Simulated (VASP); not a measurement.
**CrTeSe: relaxation of cell and atoms with LDA**

System: CrTeSe, a slab with vacuum.

```
Cr Se Te
1.0
     3.34728    0.00000    0.00000
    -1.67364    2.89883    0.00000
     0.00000    0.00000   30.27062
Cr Se Te
1 1 1
Cartesian
  0.0000 0.0000 9.1173
  0.0000 1.9326 10.5948
  1.6736 0.9663 7.2879
```

```json
{
  "Program": "VASP 6.6.1",
  "Task": "relaxation of cell and atoms",
  "Functional": "LDA",
  "Potentials or basis": "VASP PAW LDA potentials, release 64 (Cr_pv, Se, Te)",
  "Cutoff": "600 eV",
  "k mesh": "12 × 12 × 1",
  "Occupations": "fermi-dirac, width 0.02 eV",
  "Spin": "no spin polarisation",
  "Dipole correction": "yes",
  "Further INCAR settings": "ALGO = Normal; EDIFF = 1e-06; IBRION = 2; EDIFFG = -0.005; NSW = 80; ISIF = 3"
}
```

| Property | Result |
| --- | --- |
| Relaxed cell | a = 3.251 Å, b = 3.251 Å, c = 30.061 Å, α = 90.00°, β = 90.00°, γ = 120.00° |
| Space group after relaxing (to 0.1 Å) | P3m1 (No. 156) |
| Energy gained by relaxing | 28.8 meV/atom |
| Ionic steps | 28 |
| Band gap on the k mesh | 0.11 eV (least direct gap 0.25 eV) |

Forces in eV/Å, atoms in the order of the input:
```
Cr   0.000  0.000  0.003
Se   0.000  0.000  0.000
Te   0.000  0.000 -0.002
```

Step by step:
| step | energy change (eV) | largest force (eV/Å) | pressure (GPa) | volume (Å³) |
| --- | --- | --- | --- | --- |
| 1 | 0.0000 | 0.6728 | -1.31 | 293.72 |
| 2 | 0.0325 | 1.4109 | 1.88 | 260.94 |
| 3 | -0.0794 | 0.1898 | -0.05 | 277.95 |
| 4 | -0.0794 | 0.2096 | -0.03 | 277.64 |
| 5 | -0.0850 | 0.0820 | 0.00 | 276.12 |
| 6 | -0.0860 | 0.1091 | 0.01 | 275.17 |
| 7 | -0.0864 | 0.0138 | -0.02 | 275.23 |
| 8 | -0.0864 | 0.0100 | -0.01 | 275.22 |
| 9 | -0.0864 | 0.0107 | -0.03 | 275.22 |
| 10 | -0.0864 | 0.0399 | 0.04 | 274.56 |
| 11 | -0.0865 | 0.0033 | 0.01 | 275.04 |
| 12 | -0.0865 | 0.0025 | 0.02 | 275.08 |
| 13 | -0.0865 | 0.0060 | -0.01 | 275.15 |
| 14 | -0.0865 | 0.0049 | -0.02 | 275.13 |
| 15 | -0.0865 | 0.0036 | -0.02 | 275.10 |
| 16 | -0.0865 | 0.0030 | -0.01 | 275.09 |
| 17 | -0.0865 | 0.0023 | -0.01 | 275.08 |
| 18 | -0.0865 | 0.0015 | 0.02 | 275.08 |
| 19 | -0.0864 | 0.0173 | -0.03 | 275.44 |
| 20 | -0.0865 | 0.0072 | -0.02 | 275.23 |
| 21 | -0.0865 | 0.0033 | -0.01 | 275.15 |
| 22 | -0.0865 | 0.0029 | -0.02 | 275.13 |
| 23 | -0.0865 | 0.0028 | -0.02 | 275.11 |
| 24 | -0.0865 | 0.0027 | -0.01 | 275.09 |
| 25 | -0.0865 | 0.0027 | -0.01 | 275.09 |
| 26 | -0.0865 | 0.0028 | 0.02 | 275.08 |
| 27 | -0.0865 | 0.0027 | -0.01 | 275.09 |
| 28 | -0.0865 | 0.0026 | 0.00 | 275.09 |

Final structure:
```cif
data_structure
_symmetry_space_group_name_H-M 'P 1'
_symmetry_Int_Tables_number 1
_cell_length_a 3.2506
_cell_length_b 3.2506
_cell_length_c 30.0608
_cell_angle_alpha 90.000
_cell_angle_beta 90.000
_cell_angle_gamma 120.000
_cell_volume 275.09
loop_
_atom_site_label
_atom_site_type_symbol
_atom_site_fract_x
_atom_site_fract_y
_atom_site_fract_z
_atom_site_occupancy
Cr1 Cr 0.00000 0.00000 0.30107 1
Se1 Se 0.33333 0.66667 0.34993 1
Te1 Te 0.66667 0.33333 0.24095 1
```

Levels at points of the mesh, in eV from the valence-band top:
| k point | band 8 | band 9 | band 10 | band 11 | band 12 | band 13 | band 14 | band 15 | band 16 |
| --- | --- | --- | --- | --- | --- | --- | --- | --- | --- |
| (0.00, 0.00, 0.00) | -2.35 | -2.35 | -0.63 | -0.63 | -0.57 | 1.89 | 1.89 | 3.53 | 3.90 |
| (0.50, 0.00, 0.00) | -3.47 | -2.69 | -2.64 | -1.24 | -0.60 | 0.29 | 0.60 | 2.31 | 2.77 |

It took 21 min on 1 thread of Intel(R) Xeon(R) Platinum 8488C (Sapphire Rapids) (shared host), peak memory 0.44 GiB.

Caveat: the relaxation moved the vacuum too, so the length across it says nothing of the material; spin-orbit coupling is left out, which moves the levels of the heavy elements. Spin polarisation is off, so any magnetic state and its effect on volume and gap are missing.
